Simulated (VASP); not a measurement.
# SnO (Pmn2_1) in VASP: notebook, part 2 of 2

VASP 6.6.1.

### Step 4. Single point, PBEsol

INCAR reads:

```
PREC     = Accurate       # precision mode
ENCUT    = 520            # plane-wave cutoff, eV
EDIFF    = 1E-7           # SCF threshold, eV
ISMEAR   = 0              # smearing method
SIGMA    = 0.05           # smearing width, eV
LREAL    = False          # projectors in reciprocal space
LASPH    = True           # aspherical terms in the spheres
NELM     = 100            # most SCF steps
ALGO     = Normal         # electronic algorithm
ISIF     = 2              # what is computed and relaxed
LWAVE    = False          # write WAVECAR
LCHARG   = False          # write CHGCAR
GGA      = PS             # functional
NBANDS   = 28             # bands
```

KPOINTS reads:

```
Automatic mesh
0
Gamma
  10 6 8
```

POSCAR reads:

```
SnO
1.0
    3.5716284880      0.0000000000      0.0000000000
    0.0000000000      6.1455089988      0.0000000000
    0.0000000000      0.0000000000      3.3558894978
Sn O
2 2
Direct
    0.0000000000      0.2337892808      0.5261742991
    0.5000000000      0.7662107192      0.0261742991
    0.0000000000      0.8853564082      0.7238267009
    0.5000000000      0.1146435918      0.2238267009
```

Potentials or basis: VASP PAW PBE potentials, release 64 (Sn_d, O).

On the command line:

```console
$ cat potpaw_PBE.64/Sn_d/POTCAR potpaw_PBE.64/O/POTCAR > POTCAR
$ mpirun -np 1 vasp_std > vasp.out
```

OUTCAR:

```text
PREC = Accurate
   ENCUT = 520
   EDIFF = 1E-7
   ISMEAR = 0
   LREAL = False
   LASPH = True
   NELM = 100
   ISIF = 2
   GGA = PS

 ion  position               nearest neighbor table
   1  0.000  0.234  0.526-   4 2.18   4 2.18   3 2.24
   2  0.500  0.766  0.026-   3 2.18   3 2.18   4 2.24
   3  0.000  0.885  0.724-   2 2.18   2 2.18   1 2.24
   4  0.500  0.115  0.224-   1 2.18   1 2.18   2 2.24

  LATTYP: Found a simple orthorhombic cell.
 ALAT       =     3.3558894978
 B/A-ratio  =     1.0642866788
 C/A-ratio  =     1.8312608335

  Lattice vectors:

 A1 = (   0.0000000000,   0.0000000000,   3.3558894978)
 A2 = (   3.5716284880,   0.0000000000,   0.0000000000)
 A3 = (   0.0000000000,   6.1455089988,   0.0000000000)

Analysis of symmetry for initial positions (statically):
=====================================================================
 Subroutine PRICEL returns:
 Original cell was already a primitive cell.

 Routine SETGRP: Setting up the symmetry group for a
 simple orthorhombic supercell.

 Subroutine GETGRP returns: Found  4 space group operations
 (whereof  2 operations were pure point group operations)
 out of a pool of  8 trial point group operations.

The static configuration has the point symmetry C_1h.
 The point group associated with its full space group is C_2v.

Analysis of symmetry for dynamics (positions and initial velocities):
=====================================================================
 Subroutine PRICEL returns:
 Original cell was already a primitive cell.

 Routine SETGRP: Setting up the symmetry group for a
 simple orthorhombic supercell.

 Subroutine GETGRP returns: Found  4 space group operations
 (whereof  2 operations were pure point group operations)
 out of a pool of  8 trial point group operations.

The dynamic configuration has the point symmetry C_1h.
[... 121 lines left out ...]
   IALGO  =     38    algorithm
   IMIX   =      4    mixing-type and parameters
     AMIX     =   0.40;   BMIX     =  1.00
     AMIX_MAG =   1.60;   BMIX_MAG =  1.00
  volume/ion in A,a.u.               =      18.42       124.27
  Fermi-wavevector in a.u.,A,eV,Ry     =   1.335624  2.523963 24.271319  1.783892
  Thomas-Fermi vector in A             =   2.464314
   LORBIT       =      0    0 simple, 1 ext, 2 COOP (PROOUT), +10 PAW based schemes
   GGA     = PS    functional components
   LHFCALC =     F    Hartree Fock is set to
   AEXX    =    0.0000 exact exchange contribution
   IVDW    =     0    specifies the selected vdW correction
   LEPSILON=     F    determine dielectric tensor
   LRPA    =     F    only Hartree local field effects (RPA)
 non-spin polarized calculation
 Gauss-broadening in eV      SIGMA  =   0.05
  energy-cutoff  :      520.00
  volume of cell :       73.66
 maximum number of plane-waves:      2002
 NGX is ok and might be reduce to    28

 number of electron      40.0000007 magnetization

 Free energy of the ion-electron system (eV)
  ---------------------------------------------------
  ext. energy  EPLUGINS =         0.00000000
  ---------------------------------------------------
  free energy    TOTEN  =       -23.59175947 eV

  energy without entropy =      -23.59175947  energy(sigma->0) =      -23.59175947

 E-fermi :   5.7829     XC(G=0): -10.2826

 val. band max:        5.5555004660   @ k =   0.0000   0.0000   0.0000
 cond. band min:       6.5369358593   @ k =   0.0000   0.5000   0.3750
 fundamental gap:      0.9814353933
 Fermi energy:         5.7829201235

 k-point     1 :       0.0000    0.0000    0.0000
  band No.  band energies     occupation
      1     -15.4349      2.00000
      2     -15.3052      2.00000
      3     -15.2572      2.00000
      4     -15.1268      2.00000
      5     -15.1261      2.00000
      6     -15.1118      2.00000
[... 733 lines left out ...]
     27      14.8008      0.00000
     28      14.8008      0.00000

 [... further k-points ...]

------------------------ aborting loop because EDIFF is reached ----------------------------------------

  FORCE on cell =-STRESS in cart. coord.  units (eV):
  Direction    XX          YY          ZZ          XY          YZ          ZX
  --------------------------------------------------------------------------------------
  -------------------------------------------------------------------------------------
  Total       -2.9616967     -3.5590930      0.5846901      0.0000000      0.0000000      0.0000000
  in kB      -64.4198007    -77.4137546     12.7175806      0.0000000      0.0000000      0.0000000
  external PRESSURE =     -43.0386582 kB  Pullay stress =       0.0000000 kB

 VOLUME and BASIS-vectors are now :
 -----------------------------------------------------------------------------
  energy-cutoff  :      520.00
  volume of cell :       73.66
      direct lattice vectors                 reciprocal lattice vectors
     3.571628488  0.000000000  0.000000000     0.279984327  0.000000000  0.000000000
     0.000000000  6.145508999  0.000000000     0.000000000  0.162720452  0.000000000
     0.000000000  0.000000000  3.355889498     0.000000000  0.000000000  0.297983590

 POSITION                                       TOTAL-FORCE (eV/Angst)
 -----------------------------------------------------------------------------------
      0.00000      1.43675      1.76578         0.000000     -0.957612      0.150674
      1.78581      4.70875      0.08784         0.000000      0.957612      0.150674
      0.00000      5.44097      2.42908         0.000000      0.226152     -0.150674
      1.78581      0.70454      0.75114         0.000000     -0.226152     -0.150674
 -----------------------------------------------------------------------------------
    total drift:                                0.000000      0.000000      0.000286

  FREE ENERGIE OF THE ION-ELECTRON SYSTEM (eV)
  ---------------------------------------------------
  free  energy   TOTEN  =       -23.5917594735 eV

  energy  without entropy=      -23.5917594735  energy(sigma->0) =      -23.59175947
```

Wall time 2.3 min (1 thread of AMD EPYC 9R45 (Zen 5), shared host); peak memory 0.29 GiB.

Results:

* Free energy: -23.5918 eV
* Pressure: -4.3 GPa
* Largest force: 0.969 eV/Å
* Band gap on the k mesh: 0.98 eV (least direct gap 1.61 eV)

Forces on the atoms (eV/Å):
```
Sn   0.000 -0.958  0.151
Sn   0.000  0.958  0.151
O    0.000  0.226 -0.151
O    0.000 -0.226 -0.151
```

Stress tensor (GPa, compression positive):
```
-6.44  0.00  0.00
 0.00 -7.74  0.00
 0.00  0.00  1.27
```

Levels at points of the mesh, in eV from the valence-band top:
```csv
k point,band 16,band 17,band 18,band 19,band 20,band 21,band 22,band 23,band 24,band 25
"(0.00, 0.00, 0.00)",-3.91,-2.93,-2.79,-1.60,0.00,2.59,4.84,5.73,6.72,7.33
"(0.50, 0.00, 0.00)",-3.87,-2.17,-2.17,-1.28,-1.28,2.99,2.99,5.49,5.49,8.04
"(0.00, 0.50, 0.00)",-3.93,-3.18,-2.83,-1.53,-1.53,2.98,5.38,5.61,6.03,6.21
"(0.50, 0.50, 0.00)",-3.40,-2.12,-2.12,-1.55,-1.55,2.30,2.30,6.56,6.56,8.30
"(0.00, 0.00, 0.50)",-3.51,-3.26,-3.26,-1.00,-1.00,1.33,1.33,5.60,5.60,7.11
"(0.50, 0.00, 0.50)",-3.99,-3.49,-3.49,-1.23,-1.23,1.92,1.92,4.60,4.60,6.56
"(0.00, 0.50, 0.50)",-3.26,-3.08,-3.08,-1.17,-1.17,1.41,1.41,5.18,5.18,7.00
"(0.50, 0.50, 0.50)",-4.13,-3.65,-3.65,-0.68,-0.68,2.10,2.10,4.17,4.17,6.00
```

Caveat: the stress differs along the axes, from -8 to 1 GPa; the PAW data sets were made with another functional, which shifts forces and pressure a little; spin-orbit coupling is left out, which moves the levels of the heavy elements. A k mesh can miss the band edges.

### Step 5. Single point, PBEsol

INCAR reads:

```
SYSTEM = SnO
ALGO = Normal
EDIFF = 1E-6
ENCUT = 520
GGA = PS
ISIF = 2
ISMEAR = 0
LASPH = .True.
LCHARG = .False.
LREAL = .False.
LWAVE = .False.
NBANDS = 28
NELM = 80
PREC = Accurate
SIGMA = 0.05
```

KPOINTS reads:

```
k-points
0
Gamma
  10 6 8
  0 0 0
```

POSCAR reads:

```
SnO
1.0
    3.0379584043      0.0000000000      0.0000000000
    0.0000000000      5.2272515953      0.0000000000
    0.0000000000      0.0000000000      4.6384893332
Sn O
2 2
Direct
    0.0000000000      0.2337892808      0.5261742991
    0.5000000000      0.7662107192      0.0261742991
    0.0000000000      0.8853564082      0.7238267009
    0.5000000000      0.1146435918      0.2238267009
```

On the command line:

```console
$ cat potpaw_PBE.64/Sn_d/POTCAR potpaw_PBE.64/O/POTCAR > POTCAR
$ mpirun -np 1 vasp_std > vasp.out
```

It took 2 min on 1 thread of AMD EPYC 9R45 (Zen 5), shared host; peak memory 0.29 GiB.

The run converged. Its results:

```yaml
Free_energy: -23.5096 eV
Pressure: 3.5 GPa
Largest_force: 0.928 eV/Å
Band_gap_on_the_k_mesh: 0.80 eV (least direct gap 0.82 eV)
```

Forces on the atoms (eV/Å):
```
Sn   0.000  0.642 -0.671
Sn   0.000 -0.642 -0.671
O    0.000 -0.494  0.671
O    0.000  0.494  0.671
```

Stress tensor (GPa, compression positive):
```
 6.89  0.00  0.00
 0.00  5.67  0.00
 0.00  0.00 -1.99
```

Levels at points of the mesh, in eV from the valence-band top:
```tsv
k point	band 16	band 17	band 18	band 19	band 20	band 21	band 22	band 23	band 24	band 25
(0.00, 0.00, 0.00)	-3.88	-3.08	-2.42	-2.20	-0.59	2.41	3.73	6.37	6.54	9.00
(0.50, 0.00, 0.00)	-5.05	-2.80	-2.80	-0.86	-0.86	1.82	1.82	5.78	5.78	6.77
(0.00, 0.50, 0.00)	-4.41	-3.05	-2.22	-1.51	-1.32	3.29	3.58	4.08	6.59	8.73
(0.50, 0.50, 0.00)	-4.91	-2.95	-2.95	-0.44	-0.44	1.46	1.46	6.06	6.06	7.43
(0.00, 0.00, 0.50)	-3.72	-2.63	-2.63	-2.19	-2.19	3.74	3.74	5.33	5.33	9.79
(0.50, 0.00, 0.50)	-4.22	-3.18	-3.18	-0.95	-0.95	1.71	1.71	5.04	5.04	7.51
(0.00, 0.50, 0.50)	-3.15	-2.62	-2.62	-1.72	-1.72	2.17	2.17	7.20	7.20	9.64
(0.50, 0.50, 0.50)	-4.39	-3.59	-3.59	-0.10	-0.10	1.77	1.77	5.06	5.06	6.64
```

Caveat: the stress differs along the axes, from -2 to 7 GPa; semilocal functionals underestimate gaps, and a narrow one can read as zero; the PAW data sets were made with another functional, which shifts forces and pressure a little; spin-orbit coupling is left out, which moves the levels of the heavy elements.

### Step 6. Overview

```tsv
cell	gap on the mesh (eV)	pressure (GPa)	largest force (eV/Å)
a = 3.361, b = 5.783, c = 3.790 Å, 4 atoms	1.27	-0.5	0.12
a = 3.262, b = 5.613, c = 4.023 Å, 4 atoms	1.19	1.0	0.25
a = 3.572, b = 6.146, c = 3.356 Å, 4 atoms	0.98	-4.3	0.97
a = 3.038, b = 5.227, c = 4.638 Å, 4 atoms	0.80	3.5	0.93
```

Alike in all rows: task single point; level PBEsol; potentials or basis VASP PAW PBE potentials, release 64 (Sn_d, O); no spin polarisation; k mesh 10 × 6 × 8; cutoff (eV) 520; smearing gaussian 0.05 eV.

Caveats: the PAW data sets were made with another functional, which shifts forces and pressure a little; spin-orbit coupling is left out, which moves the levels of the heavy elements; the stress differs along the axes, from -8 to 1 GPa (at least some runs); the stress differs along the axes, from -2 to 7 GPa (at least some runs); semilocal functionals underestimate gaps, and a narrow one can read as zero (at least some runs).

Total energies depend on the potentials used, so only differences within one code and one set of settings carry meaning.
